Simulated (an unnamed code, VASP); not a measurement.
**SiC in VASP and in the unnamed code**

```
Si C
1.0
     2.96173    0.00000    0.00000
    -1.48086    2.56493    0.00000
     0.00000    0.00000    4.48672
Si C
2 2
Cartesian
  0.0000 1.7100 -0.0172
  1.4809 0.8550 2.2262
  0.0000 1.7100 1.7446
  1.4809 0.8550 3.9879
```

Alike in both runs: functional LDA; k mesh 12 × 12 × 6; occupations gaussian, width 0.05 eV; no spin polarisation.

The unnamed code relaxed the structure, and its values are those at the end. VASP's run is a single point on that final structure, the one shown.

```csv
,VASP,unnamed code
version,VASP 6.6.1,unnamed code
potentials or method,"VASP PAW LDA potentials, release 64 (Si, C), cutoff 520 eV","scalar-relativistic, plane waves, PAW"
valence electrons in the cell,16,16
```

|  | VASP | unnamed code | unnamed code less VASP |
| --- | --- | --- | --- |
| gap on the k mesh at the Fermi level (eV) | 1.59 | 1.61 | +0.018 |
| least direct gap on the mesh (eV) | 3.58 | 3.60 | +0.018 |

LDA's correlation is that of Perdew and Zunger in VASP and of Perdew and Wang (1992) in the unnamed code. The unnamed code's warnings: stress scf threshold loose.

How long it took:

|  | VASP | unnamed code |
| --- | --- | --- |
| wall time | not given | 38 s |
| run on | 1 core | 1 thread |
| processor | AMD EPYC 7R13 | Arm Neoverse N1 |
| launch command | `mpirun -np 1 vasp_std > vasp.out` | `dft run input.yaml --threads 1 --pin off --max-ram 2048MiB --backend cpu --events-out ev --progress --plain --runs-dir out` |

Each run was timed once on a shared host, so it is rough. The unnamed code's time covers its whole relaxation, of 5 steps. The unnamed code was a development build.
